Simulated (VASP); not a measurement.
A run of VASP 6.6.1:

File INCAR:

```
PREC     = Accurate       # precision mode
ENCUT    = 500            # plane-wave cutoff, eV
EDIFF    = 1E-6           # SCF threshold, eV
ISMEAR   = 0              # smearing method
SIGMA    = 0.1            # smearing width, eV
LREAL    = F              # projectors in reciprocal space
LASPH    = T              # aspherical terms in the spheres
NELM     = 120            # most SCF steps
ALGO     = Normal         # electronic algorithm
ISIF     = 2              # what is computed and relaxed
LWAVE    = F              # write WAVECAR
LCHARG   = T              # write CHGCAR
GGA      = PE             # functional
LELF     = T              # ELF
LVHAR    = T            
NBANDS   = 12             # bands
GGA_COMPAT= F
```

The input KPOINTS:

```
regular mesh
0
Gamma
  14 14 14
```

File POSCAR:

```
Zr
1.0
   -1.8100000000      1.8100000000      1.8100000000
    1.8100000000     -1.8100000000      1.8100000000
    1.8100000000      1.8100000000     -1.8100000000
Zr
1
Direct
   -0.0203701657      0.0028370166      0.0140745856
```

Potentials or basis: VASP PAW PBE potentials, release 64 (Zr_sv).

Launch:

```console
$ cat potpaw_PBE.64/Zr_sv/POTCAR > POTCAR
$ mpirun -np 1 vasp_std > vasp.out
```

Hardware: 1 thread of Intel(R) Xeon(R) Platinum 8259CL CPU @ 2.50GHz (Skylake/Cascade Lake), on a shared host.

Question: Estimate the wall time of this run.

Answer: It took 14 s on 1 thread of Intel(R) Xeon(R) Platinum 8259CL CPU @ 2.50GHz (Skylake/Cascade Lake), on a shared host, peak memory 0.15 GiB. Counts: scf iterations 12, k points 104.
